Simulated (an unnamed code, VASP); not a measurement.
# Fe in VASP and in the unnamed code

```xyz
7
Lattice="2.4520 0.0000 0.0000 -0.8173 2.3118 0.0000 0.0000 0.0000 28.0124" Properties=species:S:1:pos:R:3 pbc="T T T"
Fe    0.0000    0.0000    8.0056
Fe    0.8173    1.1559   10.0021
Fe    0.0000    0.0000   12.0119
Fe    0.8173    1.1559   14.0062
Fe    0.0000    0.0000   16.0005
Fe    0.8173    1.1559   18.0103
Fe    0.0000    0.0000   20.0068
```

Alike in both runs: functional PBE; k mesh 17 × 17 × 1; occupations fermi-dirac, width 0.1 eV; collinear spin.

The unnamed code relaxed the structure, and its values are those at the end. VASP's run is a single point on that final structure, the one shown.

|  | VASP | unnamed code |
| --- | --- | --- |
| version | VASP 6.6.1 | unnamed code |
| potentials or method | VASP PAW PBE potentials, release 64 (Fe) | PAW with the unnamed code's default frozen-core files, scalar-relativistic |
| plane-wave cutoff (eV) | 520 | 420 |
| valence electrons in the cell | 56 | 112 |

VASP gave:

```
rms of the force components (eV/Å)                            : 0.004
net moment per atom (μB)                                      : 2.32
size of the moment on the site where the two differ most (μB) : 2.14
```

Problem. What did the unnamed code give for the same quantities?

Solution. rms of the force components (eV/Å): 0.000; net moment per atom (μB): 2.30; size of the moment on the site where the two differ most (μB): 2.17.

Site moments also hang on the region over which each program counts them. VASP's potentials hold 56 valence electrons a cell and the unnamed code's 112, so a difference there can come from the potentials and not from the codes. The unnamed code's warnings: stress scf threshold loose.

Noted on VASP's run: too few bands were computed for a metal, which touches its energy and stress.

Run times:

|  | VASP | unnamed code |
| --- | --- | --- |
| wall time | not given | 289 s |
| run on | 4 cores (one MPI rank each) | 4 threads |
| processor | Intel Xeon Platinum 8259CL (Skylake/Cascade Lake) | Arm Neoverse V1 |
| launch command | `mpirun -np 4 vasp_std > vasp.out` | `dft run input.yaml --threads 4 --pin off --max-ram 12288MiB --backend cpu --events-out ev --progress --plain --runs-dir out` |

Each time is that of a single run on a host shared with other jobs, which can slow it. The unnamed code's time covers its whole relaxation, of 4 steps. The unnamed code was a development build.
